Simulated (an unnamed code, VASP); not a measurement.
# TaW2 in VASP and in the unnamed code

```
Ta W
1.0
     3.92887    0.00000    0.00000
    -1.96444    3.40250    0.00000
     0.00000    0.00000    3.82246
Ta W
1 2
Direct
  0.00000 0.00000 0.00000
  0.33333 0.66667 0.50000
  0.66667 0.33333 0.50000
```

Change from the starting cell: species swapped into the TbGa2 type (P6/mmm, No. 191).

Alike in both runs: task relaxation of cell and atoms; functional PBE; k mesh 6 × 6 × 4; occupations gaussian, width 0.1 eV; no spin polarisation.

```csv
,VASP,unnamed code
version,VASP 6.6.1,unnamed code
potentials or method,"VASP PAW PBE potentials, release 64 (Ta_pv, W_sv)","scalar-relativistic, plane waves, PAW"
plane-wave cutoff (eV),600,420
valence electrons in the cell,39,41
```

|  | VASP | unnamed code | unnamed code less VASP |
| --- | --- | --- | --- |
| gap on the k mesh at the Fermi level, each at its own relaxed structure (eV) | none | none | - |
| relaxed volume (Å³/atom) | 17.36 | 17.33 | -0.030 |
| relaxed length of the cell vector where the two differ most in proportion (Å) | 2.697 | 2.695 | -0.0019 |

A gap of «none» marks a metal or a gap that the smearing closes. VASP's potentials hold 39 valence electrons a cell and the unnamed code's 41, so a difference there can come from the potentials and not from the codes.

The k mesh is coarse, so the values compare programs but aren't converged. Spin-orbit coupling is off throughout.

Cost of the runs:

- unnamed code: 55 s of wall time on 1 thread of an AMD EPYC (Zen 3), started by `dft run input.yaml --threads 1 --pin off --max-ram 2560MiB --backend cpu --events-out ev --progress --plain --runs-dir out`.

Each time is that of a single run on a shared host, so it is rough. The unnamed code's time covers its whole relaxation, of 15 steps. The unnamed code was a development build. These times show the scale of the cost.
